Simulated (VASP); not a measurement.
## Hf6AlO16 (a cell with a defect): single point with r2SCANh

System: Hf6AlO16 (a cell with a defect).

```
Hf Al O
1.0
    -0.89291    5.21249    5.27760
     4.26871    0.00000    5.27256
     5.16162    5.21249   -0.00503
Hf Al O
6 1 16
Direct
  0.46225 0.27972 0.99523
  0.95714 0.75725 0.51981
  0.01499 0.76885 0.95327
  0.11015 0.19620 0.48812
  0.56317 0.73807 0.96565
  0.98581 0.22480 0.05981
  0.58047 0.71254 0.46983
  0.13438 0.82412 0.63451
  0.66955 0.33959 0.05713
  0.12252 0.40590 0.11741
  0.63029 0.84331 0.63208
  0.32609 0.66237 0.97054
  0.94009 0.11555 0.37723
  0.41679 0.04057 0.34348
  0.90992 0.57718 0.85752
  0.31839 0.04465 0.01103
  0.84621 0.50105 0.50784
  0.06625 0.11773 0.80021
  0.62878 0.64727 0.23780
  0.19394 0.47553 0.44792
  0.71473 0.00081 0.89581
  0.50234 0.46626 0.67699
  0.93212 0.88224 0.20310
```

```
Program                            : VASP 6.6.1
Task                               : single point
Functional                         : r2SCANh
Potentials or basis                : VASP PAW PBE potentials, release 64 (Hf_pv, Al, O)
Cutoff                             : 580 eV
k mesh                             : 1 × 1 × 1
Occupations                        : fermi-dirac, width 0.01 eV
Spin                               : collinear spin
Starting moments                   : [0.0, 0.0, 0.0, -0.01, 0.0, 0.0, 0.0, 0.02, 0.0, 0.0, 0.0, 0.01, 0.01, 0.0, 0.0, 0.01, 0.39, 0.02, 0.0, 0.2, 0.01, 0.4, 0.01] μB
Fixed moment                       : 1 μB
Dipole correction                  : no
Grid for exact exchange (PRECFOCK) : Fast
Charge                             : -4
Further INCAR settings             : ALGO = Normal; EDIFF = 1e-06; NBANDS = 100; NELECT = 163.0
Share of exact exchange            : 0.1
```

The largest force is 0.545 eV/Å and the net moment is 1.00 μB per cell. The site moments are Hf -0.01, -0.02, -0.00 (each value once); Al -0.01; O +0.02, +0.00, -0.00, +0.01, +0.34, +0.17, +0.36 (each value once) μB. The valence electrons inside the program's atomic spheres are Hf 8.42, 8.56, 8.53, 8.54, 8.51 (each value once); Al 0.72; O 5.17, 5.16, 5.15, 5.13, 5.19, 5.11, 5.08, 5.05 (each value once).

Forces in eV/Å, atoms in the order of the input:
```
Hf   0.057  0.319 -0.039
Hf  -0.118  0.029  0.072
Hf   0.017  0.043  0.288
Hf   0.016  0.142  0.011
Hf   0.124 -0.011 -0.017
Hf  -0.143  0.008 -0.127
Al  -0.061 -0.118  0.087
O    0.282 -0.144 -0.190
O   -0.087 -0.234  0.107
O   -0.123 -0.107  0.082
O   -0.205  0.345 -0.096
O   -0.150  0.089 -0.035
O   -0.229  0.111  0.150
O    0.154 -0.216 -0.166
O    0.128 -0.005 -0.004
O   -0.009  0.048  0.132
O    0.021  0.025 -0.096
O   -0.008 -0.134 -0.132
O   -0.013 -0.220  0.126
O    0.343 -0.284 -0.314
O    0.126  0.139 -0.184
O    0.009  0.128  0.263
O   -0.133  0.049  0.081
```

Run time: 15 min on 1 thread of AMD EPYC 7R43 64-Core Processor (Zen 3), with other jobs on the host, peak memory 0.68 GiB.

Caveat: the k points lie up to 1.11 Å⁻¹ apart; the cell carries a net charge on a neutralising background, which shifts energy and pressure; the PAW data sets were made with another functional, which shifts forces and pressure a little; the total moment is fixed, so each spin has its own Fermi level.
